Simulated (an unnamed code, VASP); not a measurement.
**One calculation of PbF2, two programs**

Contents of INCAR:

```
  PREC = Accurate
  ENCUT = 600
  EDIFF = 1E-6
  ISMEAR = -1
  SIGMA = 0.02
  LREAL = False
  LASPH = True
  NELM = 120
  ALGO = Normal
  ISIF = 2
  LWAVE = False
  LCHARG = False
  GGA = PE
  NBANDS = 21
  GGA_COMPAT = False
```

The input KPOINTS:

```
regular mesh
0
Gamma
  8 8 8
```

File POSCAR:

```
PbF2
1.0
    0.0000000000      2.9802742427      2.9802742427
    2.9802742427      0.0000000000      2.9802742427
    2.9802742427      2.9802742427      0.0000000000
Pb F
1 2
Direct
    0.0000000000      0.0000000000      0.0000000000
    0.2500000000      0.2500000000      0.2500000000
    0.7500000000      0.7500000000      0.7500000000
```

Input for the unnamed code:

```yaml
crystal:
  lattice:
    - [0.0, 2.9802742427, 2.9802742427]
    - [2.9802742427, 0.0, 2.9802742427]
    - [2.9802742427, 2.9802742427, 0.0]
  atoms:
    - { symbol: Pb, position: [0.0, 0.0, 0.0] }
    - { symbol: F, position: [0.25, 0.25, 0.25] }
    - { symbol: F, position: [0.75, 0.75, 0.75] }
kpoints:
  mp_grid: { grid: [8, 8, 8] }
  band_path:
    path:
      - [0.0, 0.0, 0.0]
      - [0.5, 0.0, 0.5]
      - [0.625, 0.25, 0.625]
      - [0.375, 0.375, 0.75]
      - [0.5, 0.5, 0.5]
      - [0.5, 0.25, 0.75]
      - [0.25, -0.5, -0.25]
      - [0.0, 0.5, 0.5]
    npoints: 1
hamiltonian:
  xc: pbe
scf:
  occupations: { method: fermi_dirac, width: 0.02 }
  n_extra_bands: 4
output:
  forces: true
  stress: true
  eigenvalues: true
```

Change from the starting cell: hydrostatic strain +1.2%.

Alike in both runs: task single point; functional PBE; k mesh 8 × 8 × 8; occupations fermi-dirac, width 0.02 eV; no spin polarisation.

|  | VASP | unnamed code |
| --- | --- | --- |
| version | VASP 6.6.1 | unnamed code |
| potentials or method | VASP PAW PBE potentials, release 64 (Pb_d, F) | plane waves, PAW |
| plane-wave cutoff (eV) | 600 | 420 |
| valence electrons in the cell | 28 | 28 |

```tsv
	VASP	unnamed code	unnamed code less VASP
gap on the k mesh at the Fermi level (eV)	4.42	4.42	+0.002
pressure (GPa)	1.2	1.4	+0.25
```

With one functional, cell and mesh, what is left measures potentials, basis and numerics.

Spin-orbit coupling is off throughout.

Time and hardware:

|  | unnamed code | VASP |
| --- | --- | --- |
| wall time | 0.66 s | not given |
| run on | 4 threads | 1 core |
| processor | Arm Neoverse V2 | Intel Xeon Platinum 8488C (Sapphire Rapids) |
| launch command | `dft run input.yaml --threads 4 --pin off --max-ram 5529MiB --backend cpu --events-out ev --progress --plain --runs-dir out` | `mpirun -np 1 vasp_std > vasp.out` |

Each time is that of a single run on a shared host, so it is rough. A time includes anything else that the run computed. The unnamed code was a development build.
